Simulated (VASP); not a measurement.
**SiTe2 (fluorite type): electric field gradients with PBE**

SiTe2 (fluorite type):

```
Si Te
1.0
     0.00000    3.47353    3.47353
     3.47353    0.00000    3.47353
     3.47353    3.47353    0.00000
Si Te
1 2
Cartesian
  0.0000 0.0000 0.0000
  1.7368 1.7368 1.7368
  5.2103 5.2103 5.2103
```

| Property | Result |
| --- | --- |
| Program | VASP 6.6.1 |
| Task | electric field gradients |
| Functional | PBE |
| Potentials or basis | VASP PAW PBE potentials, release 64 (Si, Te) |
| Cutoff | 400 eV |
| k mesh | 10 × 10 × 10 |
| Occupations | fermi-dirac, width 0.05 eV |
| Spin | no spin polarisation |
| Dipole correction | no |
| Further INCAR settings | ALGO = Normal; EDIFF = 1e-08; NBANDS = 15 |

```json
{"Pressure": "0.0 GPa", "Band gap on the k mesh": "zero (bands 8 and 9 overlap by 2.83 eV)", "Largest electric field gradient by atom": "under 0.05 V/Å² on every atom"}
```

Levels at points of the mesh, in eV from the Fermi level:
| k point | band 4 | band 5 | band 6 | band 7 | band 8 | band 9 | band 10 | band 11 | band 12 | band 13 |
| --- | --- | --- | --- | --- | --- | --- | --- | --- | --- | --- |
| (0.00, 0.00, 0.00) | -3.25 | -3.25 | -3.25 | -1.84 | -1.84 | -1.84 | 1.54 | 1.54 | 1.54 | 4.28 |
| (0.50, 0.00, 0.00) | -3.53 | -3.53 | -2.63 | -2.34 | -2.34 | 0.94 | 2.98 | 2.98 | 3.83 | 5.87 |
| (0.50, 0.50, 0.00) | -5.08 | -5.08 | -2.27 | 0.74 | 0.74 | 1.89 | 1.92 | 3.67 | 3.67 | 5.48 |

Run time: 28 s on 1 thread of Intel Xeon 8481C, on a shared host, peak memory 0.19 GiB.

Caveat: spin-orbit coupling is left out, which moves the levels of the heavy elements.
